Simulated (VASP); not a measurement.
# BaZrO3 (Pm-3m) in VASP: settings compared

Aim: see how the results for BaZrO3 move with the level of theory and the settings. Levels: PBEsol, r2SCAN. Tasks: single point.

Everything below comes from runs of VASP 6.6.1. Logs are shortened: lines on timing, memory, paths and dates and some standing lists are left out, and cuts for length are marked.

## (1) The cell of the first run

The structure is cubic, space group Pm-3m (No. 221). Conventional cell: a = 4.181 Å, b = 4.181 Å, c = 4.181 Å, α = 90.00°, β = 90.00°, γ = 90.00°. Within 3.9 Å of Ba (site symmetry m-3m) lie 12 O at 2.96 Å and 8 Zr at 3.62 Å. Zr (site symmetry m-3m) has 6 O at 2.09 Å within 2.8 Å. O (site symmetry 4/mmm) has 2 Zr at 2.09 Å within 2.8 Å.

## (2) Single point, PBEsol

Input file INCAR:

```
PREC     = Accurate       # precision mode
ENCUT    = 520            # plane-wave cutoff, eV
EDIFF    = 1E-7           # SCF threshold, eV
ISMEAR   = -1             # smearing method
SIGMA    = 0.05           # smearing width, eV
LREAL    = Auto         
LASPH    = T              # aspherical terms in the spheres
NELM     = 100            # most SCF steps
ALGO     = Normal         # electronic algorithm
ISIF     = 2              # what is computed and relaxed
LWAVE    = F              # write WAVECAR
LCHARG   = F              # write CHGCAR
GGA      = PS             # functional
NBANDS   = 186            # bands
ISYM     = 0
```

Input file KPOINTS:

```
Automatic mesh
0
Gamma
  1 1 1
  0.25 0.25 0.25
```

Input file POSCAR:

```
BaZrO3
1.0
    8.3619610000      0.0000000000      0.0000000000
    0.0000000000      8.3619610000      0.0000000000
    0.0000000000      0.0000000000      8.3619610000
Ba Zr O
8 8 24
Direct
    0.0000000000      0.0000000000      0.0000000000
    0.0000000000      0.0000000000      0.5000000000
    0.0000000000      0.5000000000      0.0000000000
    0.0000000000      0.5000000000      0.5000000000
    0.5000000000      0.0000000000      0.0000000000
    0.5000000000      0.0000000000      0.5000000000
    0.5000000000      0.5000000000      0.0000000000
    0.5000000000      0.5000000000      0.5000000000
    0.2500000000      0.2500000000      0.2500000000
    0.2500000000      0.2500000000      0.7500000000
    0.2500000000      0.7500000000      0.2500000000
    0.2500000000      0.7500000000      0.7500000000
    0.7500000000      0.2500000000      0.2500000000
    0.7500000000      0.2500000000      0.7500000000
    0.7500000000      0.7500000000      0.2500000000
    0.7500000000      0.7500000000      0.7500000000
    0.2500000000      0.2500000000      0.0000000000
    0.2500000000      0.2500000000      0.5000000000
    0.2500000000      0.7500000000      0.0000000000
    0.2500000000      0.7500000000      0.5000000000
    0.7500000000      0.2500000000      0.0000000000
    0.7500000000      0.2500000000      0.5000000000
    0.7500000000      0.7500000000      0.0000000000
    0.7500000000      0.7500000000      0.5000000000
    0.0000000000      0.2500000000      0.2500000000
    0.0000000000      0.2500000000      0.7500000000
    0.0000000000      0.7500000000      0.2500000000
    0.0000000000      0.7500000000      0.7500000000
    0.5000000000      0.2500000000      0.2500000000
    0.5000000000      0.2500000000      0.7500000000
    0.5000000000      0.7500000000      0.2500000000
    0.5000000000      0.7500000000      0.7500000000
    0.2500000000      0.0000000000      0.2500000000
    0.2500000000      0.0000000000      0.7500000000
    0.2500000000      0.5000000000      0.2500000000
    0.2500000000      0.5000000000      0.7500000000
    0.7500000000      0.0000000000      0.2500000000
    0.7500000000      0.0000000000      0.7500000000
    0.7500000000      0.5000000000      0.2500000000
    0.7500000000      0.5000000000      0.7500000000
```

Potentials or basis: VASP PAW PBE potentials, release 64 (Ba_sv, Zr_sv, O).

The run is started by

```console
cat potpaw_PBE.64/Ba_sv/POTCAR potpaw_PBE.64/Zr_sv/POTCAR potpaw_PBE.64/O/POTCAR > POTCAR
mpirun -np 1 vasp_std > vasp.out
```

OUTCAR:

```text
PREC = Accurate
   ENCUT = 520
   EDIFF = 1E-7
   ISMEAR = -1
   LREAL = Auto
   LASPH = T
   NELM = 100
   ISIF = 2
   GGA = PS
   ISYM = 0

 ion  position               nearest neighbor table
   1  0.000  0.000  0.000-  17 2.96  19 2.96  21 2.96  23 2.96  25 2.96  26 2.96  27 2.96  28 2.96
                            33 2.96  34 2.96  37 2.96  38 2.96  13 3.62  14 3.62  15 3.62  16 3.62
   2  0.000  0.000  0.500-  18 2.96  20 2.96  22 2.96  24 2.96  25 2.96  26 2.96  27 2.96  28 2.96
                            33 2.96  34 2.96  37 2.96  38 2.96  13 3.62  14 3.62  15 3.62  16 3.62
   3  0.000  0.500  0.000-  17 2.96  19 2.96  21 2.96  23 2.96  25 2.96  26 2.96  27 2.96  28 2.96
                            35 2.96  36 2.96  39 2.96  40 2.96  13 3.62  14 3.62  15 3.62  16 3.62
   4  0.000  0.500  0.500-  18 2.96  20 2.96  22 2.96  24 2.96  25 2.96  26 2.96  27 2.96  28 2.96
                            35 2.96  36 2.96  39 2.96  40 2.96  13 3.62  14 3.62  15 3.62  16 3.62
   5  0.500  0.000  0.000-  17 2.96  19 2.96  21 2.96  23 2.96  29 2.96  30 2.96  31 2.96  32 2.96
                            33 2.96  34 2.96  37 2.96  38 2.96  13 3.62  14 3.62  15 3.62  16 3.62
   6  0.500  0.000  0.500-  18 2.96  20 2.96  22 2.96  24 2.96  29 2.96  30 2.96  31 2.96  32 2.96
                            33 2.96  34 2.96  37 2.96  38 2.96  13 3.62  14 3.62  15 3.62  16 3.62
   7  0.500  0.500  0.000-  17 2.96  19 2.96  21 2.96  23 2.96  29 2.96  30 2.96  31 2.96  32 2.96
                            35 2.96  36 2.96  39 2.96  40 2.96  13 3.62  14 3.62  15 3.62  16 3.62
   8  0.500  0.500  0.500-  18 2.96  20 2.96  22 2.96  24 2.96  29 2.96  30 2.96  31 2.96  32 2.96
                            35 2.96  36 2.96  39 2.96  40 2.96  13 3.62  14 3.62  15 3.62  16 3.62
   9  0.250  0.250  0.250-  17 2.09  18 2.09  25 2.09  29 2.09  33 2.09  35 2.09   7 3.62   8 3.62
                             1 3.62   2 3.62   3 3.62   4 3.62   5 3.62   6 3.62
  10  0.250  0.250  0.750-  17 2.09  18 2.09  26 2.09  30 2.09  34 2.09  36 2.09   7 3.62   8 3.62
                             1 3.62   2 3.62   3 3.62   4 3.62   5 3.62   6 3.62
  11  0.250  0.750  0.250-  19 2.09  20 2.09  27 2.09  31 2.09  33 2.09  35 2.09   7 3.62   8 3.62
                             1 3.62   2 3.62   3 3.62   4 3.62   5 3.62   6 3.62
[... 32 lines left out ...]
  39  0.750  0.500  0.250-  13 2.09  15 2.09   7 2.96   8 2.96   3 2.96   4 2.96
  40  0.750  0.500  0.750-  14 2.09  16 2.09   7 2.96   8 2.96   3 2.96   4 2.96

IMPORTANT INFORMATION: All symmetrisations will be switched off!
NOSYMM: (Re-)initialisation of all symmetry stuff for point group C_1.

----------------------------------------------------------------------------------------

                                     Primitive cell

  volume of cell :     584.6883

  direct lattice vectors                    reciprocal lattice vectors
     8.361961000  0.000000000  0.000000000     0.119589173  0.000000000  0.000000000
     0.000000000  8.361961000  0.000000000     0.000000000  0.119589173  0.000000000
     0.000000000  0.000000000  8.361961000     0.000000000  0.000000000  0.119589173

  length of vectors
     8.361961000  8.361961000  8.361961000     0.119589173  0.119589173  0.119589173

  position of ions in fractional coordinates (direct lattice)
     0.000000000  0.000000000  0.000000000
     0.000000000  0.000000000  0.500000000
     0.000000000  0.500000000  0.000000000
     0.000000000  0.500000000  0.500000000
     0.500000000  0.000000000  0.000000000
     0.500000000  0.000000000  0.500000000
[... 32 lines left out ...]
     0.750000000  0.500000000  0.250000000
     0.750000000  0.500000000  0.750000000

  ion indices of the primitive-cell ions
   primitive index   ion index
                 1           1
                 2           2
                 3           3
                 4           4
                 5           5
                 6           6
[... 32 lines left out ...]
                39          39
                40          40

----------------------------------------------------------------------------------------

 KPOINTS: Automatic mesh

Automatic generation of k-mesh.
 Grid dimensions read from file:
 generate k-points for:    1    1    1

 Generating k-lattice:

  Cartesian coordinates                     Fractional coordinates (reciprocal lattice)
     0.119589173  0.000000000  0.000000000     1.000000000  0.000000000  0.000000000
     0.000000000  0.119589173  0.000000000     0.000000000  1.000000000  0.000000000
     0.000000000  0.000000000  0.119589173     0.000000000  0.000000000  1.000000000

  Length of vectors
     0.119589173  0.119589173  0.119589173

  Shift w.r.t. Gamma in fractional coordinates (k-lattice)
     0.250000000  0.250000000  0.250000000

 Subroutine IBZKPT returns following result:
 ===========================================

 Found      4 irreducible k-points:

 Following reciprocal coordinates:
            Coordinates               Weight
  0.250000  0.250000  0.250000      2.000000
 -0.250000  0.250000  0.250000      2.000000
 -0.250000 -0.250000  0.250000      2.000000
  0.250000 -0.250000  0.250000      2.000000
   k-points           NKPTS =      4   k-points in BZ     NKDIM =      4   number of bands    NBANDS=    186
   number of dos      NEDOS =    301   number of ions     NIONS =     40
   total plane-waves  NPLWV = 262144
   dimension x,y,z NGX =    64 NGY =   64 NGZ =   64
   dimension x,y,z NGXF=   128 NGYF=  128 NGZF=  128
   ions per type =               8   8  24
   NGX,Y,Z   is equivalent  to a cutoff of  12.72, 12.72, 12.72 a.u.
   NGXF,Y,Z  is equivalent  to a cutoff of  25.45, 25.45, 25.45 a.u.
 SYSTEM =  unknown system
   PREC   = accura    normal or accurate (medium, high low for compatibility)
   ISTART =      0    job   : 0-new  1-cont  2-samecut
   ICHARG =      2    charge: 1-file 2-atom 10-const
   ISPIN  =      1    spin polarized calculation?
   LNONCOLLINEAR =      F non collinear calculations
   LSORBIT =      F    spin-orbit coupling
   LASPH  =      T    aspherical Exc in radial PAW
   ENCUT  =  520.0 eV  38.22 Ry    6.18 a.u.  15.55 15.55 15.55*2*pi/ulx,y,z
   NELM   =    100;   NELMIN=  2; NELMDL= -5     # of ELM steps
   EDIFF  = 0.1E-06   stopping-criterion for ELM
   LREAL  =      T    real-space projection
   EDIFFG = 0.1E-05   stopping-criterion for IOM
   NSW    =      0    number of steps for IOM
   IBRION =     -1    ionic relax: 0-MD 1-quasi-New 2-CG
   NFREE  =      0    steps in history (QN), initial steepest desc. (CG)
   ISIF   =      2    stress and relaxation
   ISYM   =      0    0-nonsym 1-usesym 2-fastsym
   POTIM  = 0.5000    time-step for ionic-motion
   TEBEG  =    0.0;   TEEND  =   0.0 temperature during run
   PSTRESS=    0.0 pullay stress
   NELECT =     320.0000    total number of electrons
   NUPDOWN=      -1.0000    fix difference up-down
   EMIN   =  10.00;   EMAX   =-10.00  energy-range for DOS
   EFERMI =   0.00;   METHOD = LEGACY
   ISMEAR =    -1;   SIGMA  =   0.05  broadening in eV -4-tet -1-fermi 0-gaus
   EFERMI_NEDOS =   21; number of points for ismear=-14 and -15
   IALGO  =     38    algorithm
   IMIX   =      4    mixing-type and parameters
     AMIX     =   0.40;   BMIX     =  1.00
     AMIX_MAG =   1.60;   BMIX_MAG =  1.00
  volume/ion in A,a.u.               =      14.62        98.64
  Fermi-wavevector in a.u.,A,eV,Ry     =   1.339111  2.530553 24.398228  1.793219
  Thomas-Fermi vector in A             =   2.467529
   LORBIT       =      0    0 simple, 1 ext, 2 COOP (PROOUT), +10 PAW based schemes
   GGA     = PS    functional components
   LHFCALC =     F    Hartree Fock is set to
   AEXX    =    0.0000 exact exchange contribution
   IVDW    =     0    specifies the selected vdW correction
   LEPSILON=     F    determine dielectric tensor
   LRPA    =     F    only Hartree local field effects (RPA)
 non-spin polarized calculation
  energy-cutoff  :      520.00
  volume of cell :      584.69
 maximum number of plane-waves:     15747
 NGX is ok and might be reduce to    64
   NGX = 31   NGY = 31   NGZ = 31

 number of electron     320.0000036 magnetization

 Free energy of the ion-electron system (eV)
  ---------------------------------------------------
  ext. energy  EPLUGINS =         0.00000000
  ---------------------------------------------------
  free energy    TOTEN  =      -349.05621045 eV

  energy without entropy =     -349.05621045  energy(sigma->0) =     -349.05621045

 E-fermi :   4.8141     XC(G=0): -11.0593

 val. band max:        3.5214901696   @ k =   0.2500   0.2500   0.2500
 cond. band min:       7.4792450099   @ k =  -0.2500  -0.2500   0.2500
 fundamental gap:      3.9577548403
 Fermi energy:         4.8140895131

 k-point     1 :       0.2500    0.2500    0.2500
  band No.  band energies     occupation
      1     -43.1320      2.00000
      2     -43.1294      2.00000
      3     -43.1294      2.00000
      4     -43.1294      2.00000
      5     -43.1269      2.00000
      6     -43.1269      2.00000
[... 164 lines left out ...]
    171       9.0396      0.00000
    172       9.0638      0.00000

 k-point     2 :      -0.2500    0.2500    0.2500
  band No.  band energies     occupation
      1     -43.1320      2.00000
      2     -43.1294      2.00000
      3     -43.1294      2.00000
      4     -43.1294      2.00000
      5     -43.1269      2.00000
      6     -43.1269      2.00000
[... 164 lines left out ...]
    171       9.0396      0.00000
    172       9.0638      0.00000

 k-point     3 :      -0.2500   -0.2500    0.2500
  band No.  band energies     occupation
      1     -43.1320      2.00000
      2     -43.1294      2.00000
      3     -43.1294      2.00000
      4     -43.1294      2.00000
      5     -43.1269      2.00000
      6     -43.1269      2.00000
[... 164 lines left out ...]
    171       9.0396      0.00000
    172       9.0638      0.00000

 k-point     4 :       0.2500   -0.2500    0.2500
  band No.  band energies     occupation
      1     -43.1320      2.00000
      2     -43.1294      2.00000
      3     -43.1294      2.00000
      4     -43.1294      2.00000
      5     -43.1269      2.00000
      6     -43.1269      2.00000
[... 164 lines left out ...]
    171       9.0396      0.00000
    172       9.0638      0.00000
 [bands above 172 left out]

------------------------ aborting loop because EDIFF is reached ----------------------------------------

  FORCE on cell =-STRESS in cart. coord.  units (eV):
  Direction    XX          YY          ZZ          XY          YZ          ZX
  --------------------------------------------------------------------------------------
  -------------------------------------------------------------------------------------
  Total        3.9284298      3.9284189      3.9284216     -0.0000012     -0.0000060     -0.0000023
  in kB       10.7647802     10.7647503     10.7647576     -0.0000033     -0.0000164     -0.0000064
  external PRESSURE =      10.7647627 kB  Pullay stress =       0.0000000 kB

 VOLUME and BASIS-vectors are now :
 -----------------------------------------------------------------------------
  energy-cutoff  :      520.00
  volume of cell :      584.69
      direct lattice vectors                 reciprocal lattice vectors
     8.361961000  0.000000000  0.000000000     0.119589173  0.000000000  0.000000000
     0.000000000  8.361961000  0.000000000     0.000000000  0.119589173  0.000000000
     0.000000000  0.000000000  8.361961000     0.000000000  0.000000000  0.119589173

 POSITION                                       TOTAL-FORCE (eV/Angst)
 -----------------------------------------------------------------------------------
      0.00000      0.00000      0.00000         0.000003      0.000001      0.000002
      0.00000      0.00000      4.18098        -0.000001     -0.000006     -0.000000
      0.00000      4.18098      0.00000         0.000002      0.000001     -0.000002
      0.00000      4.18098      4.18098         0.000003      0.000003     -0.000001
      4.18098      0.00000      0.00000        -0.000001      0.000000      0.000001
      4.18098      0.00000      4.18098        -0.000002     -0.000000      0.000000
[... 32 lines left out ...]
      6.27147      4.18098      2.09049         0.000001      0.000001      0.000002
      6.27147      4.18098      6.27147        -0.000001      0.000001     -0.000002
 -----------------------------------------------------------------------------------
    total drift:                                0.000004      0.000008     -0.000004

  FREE ENERGIE OF THE ION-ELECTRON SYSTEM (eV)
  ---------------------------------------------------
  free  energy   TOTEN  =      -349.0562104460 eV

  energy  without entropy=     -349.0562104460  energy(sigma->0) =     -349.05621045
```

It took 11 min on 1 thread of Intel Xeon Platinum 8559C (Emerald Rapids), shared host; peak memory 0.72 GiB.

Results:

```
Free energy            : -349.0562 eV
Pressure               : 1.1 GPa
Band gap on the k mesh : 3.96 eV
```

Caveat: the PAW data sets were made with another functional, which shifts forces and pressure a little; spin-orbit coupling is left out, which moves the levels of the heavy elements; a shifted mesh leaves out Γ, where band edges can lie.

## (3) Single point, r2SCAN

POSCAR is that of step 2.

Input file INCAR.step1:

```
SYSTEM = BaZrO3
  ALGO = Normal
  EDIFF = 1E-4
  ENCUT = 520
  GGA = PE
  ISMEAR = -1
  ISYM = 0
  LASPH = .True.
  LCHARG = .False.
  LREAL = Auto
  LWAVE = .True.
  NBANDS = 186
  NELM = 60
  PREC = Accurate
  SIGMA = 0.05
```

Input file INCAR.step2:

```
SYSTEM = BaZrO3
  ALGO = Normal
  EDIFF = 1E-7
  ENCUT = 520
  ISIF = 2
  ISMEAR = -1
  ISTART = 1
  ISYM = 0
  LASPH = .True.
  LCHARG = .False.
  LMIXTAU = .True.
  LREAL = Auto
  LWAVE = .False.
  METAGGA = R2SCAN
  NBANDS = 186
  NELM = 60
  PREC = Accurate
  SIGMA = 0.05
```

KPOINTS is that of step 2.

Potentials or basis: VASP PAW PBE potentials, release 64 (Ba_sv, Zr_sv, O).

The run is started by

```console
cat potpaw_PBE.64/Ba_sv/POTCAR potpaw_PBE.64/Zr_sv/POTCAR potpaw_PBE.64/O/POTCAR > POTCAR
cp INCAR.step1 INCAR
mpirun -np 1 vasp_std > vasp.out
cp INCAR.step2 INCAR
mpirun -np 1 vasp_std > vasp.out
```

It took 23 min on 1 thread of Intel Xeon Platinum 8559C (Emerald Rapids), shared host; peak memory 0.81 GiB.

Results (log left out):

| Quantity | Value |
| --- | --- |
| Free energy | -680.7559 eV |
| Pressure | 4.0 GPa |
| Band gap on the k mesh | 4.54 eV |

Levels at points of the mesh, in eV from the valence-band top:
| k point | band 158 | band 159 | band 160 | band 161 | band 162 | band 163 |
| --- | --- | --- | --- | --- | --- | --- |
| (0.25, 0.25, 0.25) | -0.07 | -0.07 | 0.00 | 4.54 | 4.54 | 4.58 |

Caveat: the cell stands under pressure; the PAW data sets were made with another functional, which shifts forces and pressure a little; spin-orbit coupling is left out, which moves the levels of the heavy elements; a shifted mesh leaves out Γ, where band edges can lie. A k mesh can miss the band edges.
